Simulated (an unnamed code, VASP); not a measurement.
# ScSi2 in VASP and in the unnamed code

```
Sc Si
1.0
     3.66000    0.00000    0.00000
    -1.83000    3.16965    0.00000
     0.00000    0.00000    3.87000
Sc Si
1 2
Direct
  0.00000 0.00000 0.00000
  0.66667 0.33333 0.50000
  0.33333 0.66667 0.50000
```

Alike in both runs: task relaxation of cell and atoms; functional r2SCAN; k mesh 8 × 8 × 7; occupations fermi-dirac, width 0.05 eV; no spin polarisation; Hubbard terms Sc d U = 8.0 eV.

|  | VASP | unnamed code |
| --- | --- | --- |
| version | VASP 6.6.1 | unnamed code |
| potentials or method | VASP PAW PBE potentials, release 64 (Sc_sv, Si) | unnamed-code PAW |
| plane-wave cutoff (eV) | 600 | 500 |
| valence electrons in the cell | 19 | 19 |

The unnamed code gave:

```
gap on the k mesh at the Fermi level, each at its own relaxed structure (eV) : none
relaxed volume (Å³/atom)                                                     : 19.14
relaxed cell length with the largest relative difference (Å)                 : 4.171
```

What did VASP give for the same quantities?

gap on the k mesh at the Fermi level, each at its own relaxed structure (eV): none; relaxed volume (Å³/atom): 18.48; relaxed cell length with the largest relative difference (Å): 4.107.

VASP's potentials were made for PBE, not for r2SCAN. The programs project onto different local orbitals, so the same U acts differently, and such runs can settle in different states. A gap of «none» marks a metal or a gap that the smearing closes.

Noted on VASP's run: the volume moved by over 15 %. Noted on the unnamed code's run: the volume moved by over 15 %; the plane-wave basis is chosen anew once the cell has moved, so the energies of steps on either side of that aren't comparable.

How long it took:

|  | VASP | unnamed code |
| --- | --- | --- |
| wall time | not given | 25 s |
| run on | 1 core | 2 threads |
| processor | Intel Xeon Platinum 8259CL (Skylake/Cascade Lake) | Arm Neoverse V2 |
| launch command | `mpirun -np 1 vasp_std > vasp.out` | `dft run input.yaml --threads 2 --pin off --max-ram 5632MiB --backend cpu --events-out ev --progress --plain --runs-dir out` |

Each run was timed once on a shared host, so it is rough. The unnamed code's time covers its whole relaxation, of 9 steps. The unnamed code was a development build. These times show the scale of the cost.
